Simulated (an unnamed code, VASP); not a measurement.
Given: the input of a run of the unnamed code on TlCl.

input.yaml

```yaml
crystal:
  lattice:
    - [3.9091955612, 0.0, 0.0]
    - [0.0, 3.9091955612, 0.0]
    - [0.0, 0.0, 3.9091955612]
  atoms:
    - { symbol: Tl, position: [0.0, 0.0, 0.0] }
    - { symbol: Cl, position: [0.5, 0.5, 0.5] }
kpoints:
  mp_grid: { grid: [7, 7, 7] }
scf:
  occupations: { method: fermi_dirac, width: 0.05 }
hamiltonian:
  xc: pbesol
  pseudopotentials: { kind: all_electron, lapw: { basis_error: 0.0005 } }
output:
  forces: true
  stress: true
  eigenvalues: true
```

Potentials or basis: all-electron LAPW, scalar-relativistic.

Run with:

```bash
$ dft run input.yaml --threads 1 --pin off --max-ram 3072MiB --backend cpu --events-out ev --progress --plain --runs-dir out
```

Problem. Translate it to VASP 6.6.1. Potentials there: VASP PAW PBE potentials, release 64 (Tl_d, Cl).

Solution. As run (the cutoff follows the program's own potentials):

The input INCAR:

```
PREC = Accurate ; ENCUT = 500
EDIFF = 1E-6 ; ISMEAR = -1
SIGMA = 0.05 ; LREAL = F
LASPH = T ; NELM = 120
ALGO = Normal ; ISIF = 2
LWAVE = F ; LCHARG = F
GGA = PS ; NBANDS = 17
GGA_COMPAT = F
```

File KPOINTS:

```
regular mesh
0
Gamma
  7 7 7
```

POSCAR

```
TlCl
1.0
    3.9091955612      0.0000000000      0.0000000000
    0.0000000000      3.9091955612      0.0000000000
    0.0000000000      0.0000000000      3.9091955612
Tl Cl
1 1
Direct
    0.0000000000      0.0000000000      0.0000000000
    0.5000000000      0.5000000000      0.5000000000
```

Potentials or basis: VASP PAW PBE potentials, release 64 (Tl_d, Cl).

Command:

```sh
$ cat potpaw_PBE.64/Tl_d/POTCAR potpaw_PBE.64/Cl/POTCAR > POTCAR
$ mpirun -np 1 vasp_std > vasp.out
```

Both were run:

|  | VASP | unnamed code | unnamed code less VASP |
| --- | --- | --- | --- |
| gap on the k mesh at the Fermi level (eV) | 2.49 | 2.49 | -0.004 |
| least direct gap on the mesh (eV) | 2.49 | 2.49 | -0.004 |
| pressure (GPa) | -2.5 | -2.5 | +0.06 |

VASP's potentials were made for PBE, not for PBEsol. The unnamed code ran all-electron here, and VASP with PAW potentials.

Spin-orbit coupling is off throughout.

How long it took:

|  | unnamed code | VASP |
| --- | --- | --- |
| wall time | 6.2 s | not given |
| run on | 1 thread | 1 core |
| processor | Arm Neoverse V2 | AMD EPYC 7R13 |
| launch command | `dft run input.yaml --threads 1 --pin off --max-ram 3072MiB --backend cpu --events-out ev --progress --plain --runs-dir out` | `mpirun -np 1 vasp_std > vasp.out` |

Each run was timed once on a shared host, so it is rough. A time includes anything else that the run computed. The unnamed code was a development build. These times show the scale of the cost.
